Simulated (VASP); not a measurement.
Set up this calculation in VASP 6.6.1, as the native input.

```yaml
Task: single point
Functional: PBE
Potentials_or_basis: VASP PAW PBE potentials, release 64 (Sn_d, As)
Cutoff: 500 eV
k_mesh: 4 × 4 × 4
Occupations: gaussian, width 0.2 eV
Spin: no spin polarisation
Dipole_correction: no
Further_INCAR_settings: ALGO = Normal; EDIFF = 1e-06; NBANDS = 34
```

The structure of Sn3As2 lies in POSCAR:

```
Sn3As2
1.0
   -2.8680472611      2.8680472611      4.2389833494
    2.8680472611     -2.8680472611      4.2389833494
    2.8680472611      2.8680472611     -4.2389833494
Sn As
3 2
Direct
    0.5785680459      1.0785680459      0.5000000000
   -0.0785680459      0.4214319541      0.5000000000
    0.0000000000      0.0000000000      0.0000000000
    0.5000000000      0.5000000000      0.0000000000
    0.2500000000      0.7500000000      0.5000000000
```

The cell was generated, and may not be a known phase.

One way to write it, as run:

INCAR

```
PREC = Accurate
ENCUT = 500
EDIFF = 1E-6
ISMEAR = 0
SIGMA = 0.2
LREAL = F
LASPH = T
NELM = 120
ALGO = Normal
ISIF = 2
LWAVE = F
LCHARG = F
GGA = PE
NBANDS = 34
GGA_COMPAT = F
```

KPOINTS

```
Automatic mesh
0
Gamma
  4 4 4
```

Potentials or basis: VASP PAW PBE potentials, release 64 (Sn_d, As).

Launch:

```sh
$ cat potpaw_PBE.64/Sn_d/POTCAR potpaw_PBE.64/As/POTCAR > POTCAR
$ mpirun -np 1 vasp_std > vasp.out
```

It gave:

| Item | Value |
| --- | --- |
| Pressure | -0.2 GPa |
| Largest force | 0.014 eV/Å |
| Band gap on the k mesh | zero (bands 26 and 27 overlap by 1.32 eV) |

Caveat: spin-orbit coupling is left out, which moves the levels of the heavy elements.

Run time: 72 s on 1 thread of Intel Xeon 8481C (shared host), peak memory 0.33 GiB.
